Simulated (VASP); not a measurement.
# ZnO (wurtzite type) (P6_3mc) in VASP: single point with PBE

Aim: the single point of ZnO (wurtzite type) with PBE.

Everything below comes from runs of VASP 6.6.1. Logs are shortened: lines on timing, memory, paths and dates and some standing lists are left out, and cuts for length are marked.

## (1) The cell of the first run

It takes space group P6_3mc (No. 186, hexagonal). The conventional cell has a = 3.279 Å, b = 3.279 Å, c = 5.294 Å, α = 90.00°, β = 90.00°, γ = 120.00°. Zn (site symmetry 3m) has 4 O at 2.00 to 2.01 Å within 2.6 Å. Within 2.6 Å of O (site symmetry 3m) lie 4 Zn at 2.00 to 2.01 Å.

## (2) Single point, PBE

File INCAR:

```
PREC     = Accurate       # precision mode
ENCUT    = 520            # plane-wave cutoff, eV
EDIFF    = 1E-7           # SCF threshold, eV
ISMEAR   = -1             # smearing method
SIGMA    = 0.02           # smearing width, eV
LREAL    = F              # projectors in reciprocal space
LASPH    = T              # aspherical terms in the spheres
NELM     = 60             # most SCF steps
ALGO     = Normal         # electronic algorithm
ISIF     = 2              # what is computed and relaxed
LWAVE    = F              # write WAVECAR
LCHARG   = T              # write CHGCAR
GGA      = PE             # functional
LELF     = T              # ELF
LVHAR    = T            
NBANDS   = 46             # bands
```

File KPOINTS:

```
Automatic mesh
0
Gamma
  9 6 6
```

File POSCAR:

```
ZnO
1.0
   -1.6395523398      2.8397879543      0.0000000000
    0.0000000000      0.0000000000      5.2939910384
    4.9186570196      2.8397879543      0.0000000000
Zn O
4 4
Direct
    0.5000000000      0.9984846040      0.1666666670
    0.0000000000      0.9984846040      0.6666666670
    0.0000000000      0.4984846040      0.3333333330
    0.5000000000      0.4984846040      0.8333333330
    0.5000000000      0.3775153960      0.1666666670
    0.0000000000      0.3775153960      0.6666666670
    0.0000000000      0.8775153960      0.3333333330
    0.5000000000      0.8775153960      0.8333333330
```

Potentials or basis: VASP PAW PBE potentials, release 64 (Zn, O).

The run is started by

```bash
cat potpaw_PBE.64/Zn/POTCAR potpaw_PBE.64/O/POTCAR > POTCAR
mpirun -np 1 vasp_std > vasp.out
```

OUTCAR:

```text
PREC = Accurate
   ENCUT = 520
   EDIFF = 1E-7
   ISMEAR = -1
   LREAL = F
   LASPH = T
   NELM = 60
   ISIF = 2
   GGA = PE

 ion  position               nearest neighbor table
   1  0.500  0.998  0.167-   7 2.00   7 2.00   8 2.00   5 2.01
   2  0.000  0.998  0.667-   8 2.00   8 2.00   7 2.00   6 2.01
   3  0.000  0.498  0.333-   5 2.00   5 2.00   6 2.00   7 2.01
   4  0.500  0.498  0.833-   6 2.00   6 2.00   5 2.00   8 2.01
   5  0.500  0.378  0.167-   3 2.00   3 2.00   4 2.00   1 2.01
   6  0.000  0.378  0.667-   4 2.00   4 2.00   3 2.00   2 2.01
   7  0.000  0.878  0.333-   1 2.00   1 2.00   2 2.00   3 2.01
   8  0.500  0.878  0.833-   2 2.00   2 2.00   1 2.00   4 2.01

  LATTYP: Found a simple orthorhombic cell.
 ALAT       =     3.2791046797
 B/A-ratio  =     1.6144623474
 C/A-ratio  =     1.7320508076

  Lattice vectors:

 A1 = (  -1.6395523398,   2.8397879543,   0.0000000000)
 A2 = (   0.0000000000,   0.0000000000,   5.2939910384)
 A3 = (   4.9186570196,   2.8397879543,   0.0000000000)

Analysis of symmetry for initial positions (statically):
=====================================================================
 Subroutine PRICEL returns following result:

  LATTYP: Found a hexagonal cell.
 ALAT       =     3.2791046797
 C/A-ratio  =     1.6144623473

  Lattice vectors:

 A1 = (   1.6395523399,   2.8397879543,   0.0000000000)
 A2 = (  -3.2791046797,   0.0000000000,   0.0000000000)
 A3 = (   0.0000000000,   0.0000000000,   5.2939910384)

   2 primitive cells build up your supercell.

 Routine SETGRP: Setting up the symmetry group for a
 simple orthorhombic supercell.

 Subroutine GETGRP returns: Found  4 space group operations
 (whereof  2 operations were pure point group operations)
 out of a pool of  8 trial point group operations.

The static configuration has the point symmetry C_1h.
 The point group associated with its full space group is C_2v.

Analysis of symmetry for dynamics (positions and initial velocities):
=====================================================================
 Subroutine PRICEL returns following result:

  LATTYP: Found a hexagonal cell.
 ALAT       =     3.2791046797
 C/A-ratio  =     1.6144623473

  Lattice vectors:

 A1 = (   1.6395523399,   2.8397879543,   0.0000000000)
 A2 = (  -3.2791046797,   0.0000000000,   0.0000000000)
 A3 = (   0.0000000000,   0.0000000000,   5.2939910384)

   2 primitive cells build up your supercell.

 Routine SETGRP: Setting up the symmetry group for a
 simple orthorhombic supercell.

 Subroutine GETGRP returns: Found  4 space group operations
 (whereof  2 operations were pure point group operations)
 out of a pool of  8 trial point group operations.

The dynamic configuration has the point symmetry C_1h.
 The point group associated with its full space group is C_2v.

 Subroutine INISYM returns: Found  4 space group operations
 (whereof  2 operations are pure point group operations),
 and found     2 'primitive' translations

----------------------------------------------------------------------------------------

                                     Primitive cell

  volume of cell :      49.2974

  direct lattice vectors                    reciprocal lattice vectors
     1.639552340  2.839787954  0.000000000     0.000000000  0.352138968  0.000000000
    -3.279104680  0.000000000  0.000000000    -0.304961292  0.176069484  0.000000000
     0.000000000  0.000000000  5.293991038     0.000000000  0.000000000  0.188893406

  length of vectors
     3.279104680  3.279104680  5.293991038     0.352138968  0.352138968  0.188893406

  position of ions in fractional coordinates (direct lattice)
     0.666666667  0.333333333  0.998484604
     0.333333333  0.666666667  0.498484604
     0.666666667  0.333333333  0.377515396
     0.333333333  0.666666667  0.877515396

  ion indices of the primitive-cell ions
   primitive index   ion index
                 1           1
                 2           4
                 3           5
                 4           8

----------------------------------------------------------------------------------------

 KPOINTS: Automatic mesh

Automatic generation of k-mesh.
 Grid dimensions read from file:
 generate k-points for:    9    6    6

 Generating k-lattice:

  Cartesian coordinates                     Fractional coordinates (reciprocal lattice)
    -0.016942294  0.029344914  0.000000000     0.111111111  0.000000000  0.000000000
     0.000000000  0.000000000  0.031482234     0.000000000  0.166666667  0.000000000
     0.025413441  0.014672457  0.000000000     0.000000000  0.000000000  0.166666667

  Length of vectors
     0.033884588  0.031482234  0.029344914

  Shift w.r.t. Gamma in fractional coordinates (k-lattice)
     0.000000000  0.000000000  0.000000000

 Subroutine IBZKPT returns following result:
 ===========================================

 Found     80 irreducible k-points:

 Following reciprocal coordinates:
            Coordinates               Weight
  0.000000  0.000000  0.000000      1.000000
  0.111111  0.000000 -0.000000      2.000000
  0.222222  0.000000  0.000000      2.000000
  0.333333  0.000000  0.000000      2.000000
  0.444444  0.000000  0.000000      2.000000
  0.000000  0.166667  0.000000      2.000000
[... 16 lines left out ...]
  0.222222  0.000000  0.166667      4.000000
  0.333333  0.000000  0.166667      4.000000
 [... further k-points ...]
   k-points           NKPTS =     80   k-points in BZ     NKDIM =     80   number of bands    NBANDS=     46
   number of dos      NEDOS =    301   number of ions     NIONS =      8
   total plane-waves  NPLWV =  40320
   dimension x,y,z NGX =    24 NGY =   40 NGZ =   42
   dimension x,y,z NGXF=    48 NGYF=   80 NGZF=   84
   ions per type =               4   4
   NGX,Y,Z   is equivalent  to a cutoff of  12.17, 12.56, 12.29 a.u.
   NGXF,Y,Z  is equivalent  to a cutoff of  24.34, 25.12, 24.59 a.u.
 SYSTEM =  unknown system
   PREC   = accura    normal or accurate (medium, high low for compatibility)
   ISTART =      0    job   : 0-new  1-cont  2-samecut
   ICHARG =      2    charge: 1-file 2-atom 10-const
   ISPIN  =      1    spin polarized calculation?
   LNONCOLLINEAR =      F non collinear calculations
   LSORBIT =      F    spin-orbit coupling
   LASPH  =      T    aspherical Exc in radial PAW
   ENCUT  =  520.0 eV  38.22 Ry    6.18 a.u.   6.10  9.84 10.56*2*pi/ulx,y,z
   NELM   =     60;   NELMIN=  2; NELMDL= -5     # of ELM steps
   EDIFF  = 0.1E-06   stopping-criterion for ELM
   LREAL  =      F    real-space projection
   EDIFFG = 0.1E-05   stopping-criterion for IOM
   NSW    =      0    number of steps for IOM
   IBRION =     -1    ionic relax: 0-MD 1-quasi-New 2-CG
   NFREE  =      0    steps in history (QN), initial steepest desc. (CG)
   ISIF   =      2    stress and relaxation
   ISYM   =      2    0-nonsym 1-usesym 2-fastsym
   POTIM  = 0.5000    time-step for ionic-motion
   TEBEG  =    0.0;   TEEND  =   0.0 temperature during run
   PSTRESS=    0.0 pullay stress
   NELECT =      72.0000    total number of electrons
   NUPDOWN=      -1.0000    fix difference up-down
   EMIN   =  10.00;   EMAX   =-10.00  energy-range for DOS
   EFERMI =   0.00;   METHOD = LEGACY
   ISMEAR =    -1;   SIGMA  =   0.02  broadening in eV -4-tet -1-fermi 0-gaus
   EFERMI_NEDOS =   21; number of points for ismear=-14 and -15
   IALGO  =     38    algorithm
   IMIX   =      4    mixing-type and parameters
     AMIX     =   0.40;   BMIX     =  1.00
     AMIX_MAG =   1.60;   BMIX_MAG =  1.00
  volume/ion in A,a.u.               =      12.32        83.17
  Fermi-wavevector in a.u.,A,eV,Ry     =   1.474238  2.785905 29.570589  2.173377
  Thomas-Fermi vector in A             =   2.589033
   LORBIT       =      0    0 simple, 1 ext, 2 COOP (PROOUT), +10 PAW based schemes
   GGA     = PE    functional components
   LHFCALC =     F    Hartree Fock is set to
   AEXX    =    0.0000 exact exchange contribution
   IVDW    =     0    specifies the selected vdW correction
   LEPSILON=     F    determine dielectric tensor
   LRPA    =     F    only Hartree local field effects (RPA)
 non-spin polarized calculation
  energy-cutoff  :      520.00
  volume of cell :       98.59
 maximum number of plane-waves:      2680
   NGX = 13   NGY = 19   NGZ = 21

 number of electron      72.0000004 magnetization

 Free energy of the ion-electron system (eV)
  ---------------------------------------------------
  ext. energy  EPLUGINS =         0.00000000
  ---------------------------------------------------
  free energy    TOTEN  =       -35.72171357 eV

  energy without entropy =      -35.72171357  energy(sigma->0) =      -35.72171357

 E-fermi :   1.2724     XC(G=0): -10.7261

 val. band max:        0.8962475979   @ k =   0.0000   0.0000   0.0000
 cond. band min:       1.6238783990   @ k =   0.0000   0.0000   0.0000
 fundamental gap:      0.7276308011
 Fermi energy:         1.2723873347

 k-point     1 :       0.0000    0.0000    0.0000
  band No.  band energies     occupation
      1     -16.9230      2.00000
      2     -16.2861      2.00000
      3     -16.2558      2.00000
      4     -16.0817      2.00000
      5      -4.8332      2.00000
      6      -4.6414      2.00000
[... 38 lines left out ...]
     45      13.1747      0.00000
     46      13.6271      0.00000

 k-point     2 :       0.1111    0.0000   -0.0000
  band No.  band energies     occupation
      1     -16.8755      2.00000
      2     -16.2632      2.00000
      3     -16.2346      2.00000
      4     -16.0823      2.00000
      5      -4.7826      2.00000
      6      -4.6898      2.00000
[... 38 lines left out ...]
     45      12.7173      0.00000
     46      13.0524      0.00000

 k-point     3 :       0.2222    0.0000    0.0000
  band No.  band energies     occupation
      1     -16.7445      2.00000
      2     -16.2040      2.00000
      3     -16.1804      2.00000
      4     -16.0931      2.00000
      5      -4.7759      2.00000
      6      -4.6952      2.00000
[... 38 lines left out ...]
     45      11.3664      0.00000
     46      11.9982      0.00000

 k-point     4 :       0.3333    0.0000    0.0000
  band No.  band energies     occupation
      1     -16.5633      2.00000
      2     -16.1343      2.00000
      3     -16.1343      2.00000
      4     -16.1186      2.00000
      5      -4.8025      2.00000
      6      -4.6742      2.00000
[... 920 lines left out ...]
     45      12.2290      0.00000
     46      12.8834      0.00000

 k-point    23 :       0.2222    0.0000    0.1667
  band No.  band energies     occupation
      1     -16.7147      2.00000
      2     -16.2603      2.00000
      3     -16.1692      2.00000
      4     -16.0798      2.00000
      5      -4.8206      2.00000
      6      -4.6862      2.00000
[... 38 lines left out ...]
     45      11.5552      0.00000
     46      12.0590      0.00000

 k-point    24 :       0.3333    0.0000    0.1667
  band No.  band energies     occupation
      1     -16.5412      2.00000
      2     -16.2032      2.00000
      3     -16.1127      2.00000
      4     -16.0927      2.00000
      5      -4.8608      2.00000
      6      -4.6815      2.00000
[... 38 lines left out ...]
     45      11.4394      0.00000
     46      11.8199      0.00000

 [... further k-points ...]

------------------------ aborting loop because EDIFF is reached ----------------------------------------

  FORCE on cell =-STRESS in cart. coord.  units (eV):
  Direction    XX          YY          ZZ          XY          YZ          ZX
  --------------------------------------------------------------------------------------
  -------------------------------------------------------------------------------------
  Total        0.5726188      0.5732380      0.5505190     -0.0005362      0.0000000     -0.0000000
  in kB        9.3051169      9.3151776      8.9459922     -0.0087128      0.0000000     -0.0000000
  external PRESSURE =       9.1887622 kB  Pullay stress =       0.0000000 kB

 VOLUME and BASIS-vectors are now :
 -----------------------------------------------------------------------------
  energy-cutoff  :      520.00
  volume of cell :       98.59
      direct lattice vectors                 reciprocal lattice vectors
    -1.639552340  2.839787954  0.000000000    -0.152480646  0.264104226  0.000000000
     0.000000000  0.000000000  5.293991038     0.000000000  0.000000000  0.188893406
     4.918657020  2.839787954  0.000000000     0.152480646  0.088034742  0.000000000

 POSITION                                       TOTAL-FORCE (eV/Angst)
 -----------------------------------------------------------------------------------
      0.00000      1.89319      5.28597         0.000087      0.000050      0.001728
      3.27910      1.89319      5.28597         0.000087      0.000050      0.001728
      1.63955      0.94660      2.63897        -0.000087     -0.000050      0.001728
      3.27910      3.78638      2.63897        -0.000087     -0.000050      0.001728
      0.00000      1.89319      1.99856        -0.000014     -0.000008     -0.001728
      3.27910      1.89319      1.99856        -0.000014     -0.000008     -0.001728
      1.63955      0.94660      4.64556         0.000014      0.000008     -0.001728
      3.27910      3.78638      4.64556         0.000014      0.000008     -0.001728
 -----------------------------------------------------------------------------------
    total drift:                               -0.000027     -0.000015      0.002673

  FREE ENERGIE OF THE ION-ELECTRON SYSTEM (eV)
  ---------------------------------------------------
  free  energy   TOTEN  =       -35.7217135652 eV

  energy  without entropy=      -35.7217135651  energy(sigma->0) =      -35.72171357
```

Run time: 4.4 min. Hardware: 1 thread of Oxide Virtual Turin-like, shared host; peak memory 0.34 GiB.

What came out:

| Property | Result |
| --- | --- |
| Free energy | -35.7217 eV |
| Pressure | 0.9 GPa |
| Band gap on the k mesh | 0.73 eV |

Levels at points of the mesh, in eV from the valence-band top:
| k point | band 34 | band 35 | band 36 | band 37 | band 38 | band 39 |
| --- | --- | --- | --- | --- | --- | --- |
| (0.00, 0.00, 0.00) | -0.08 | 0.00 | 0.00 | 0.73 | 5.09 | 5.62 |
| (0.00, 0.50, 0.00) | -0.37 | -0.37 | -0.37 | 3.36 | 3.36 | 5.64 |
| (0.00, 0.00, 0.50) | -0.48 | -0.37 | -0.37 | 3.17 | 3.17 | 6.86 |
| (0.00, 0.50, 0.50) | -0.88 | -0.88 | -0.88 | 4.67 | 4.67 | 4.67 |

Caveat: semilocal functionals underestimate gaps, and a narrow one can read as zero.
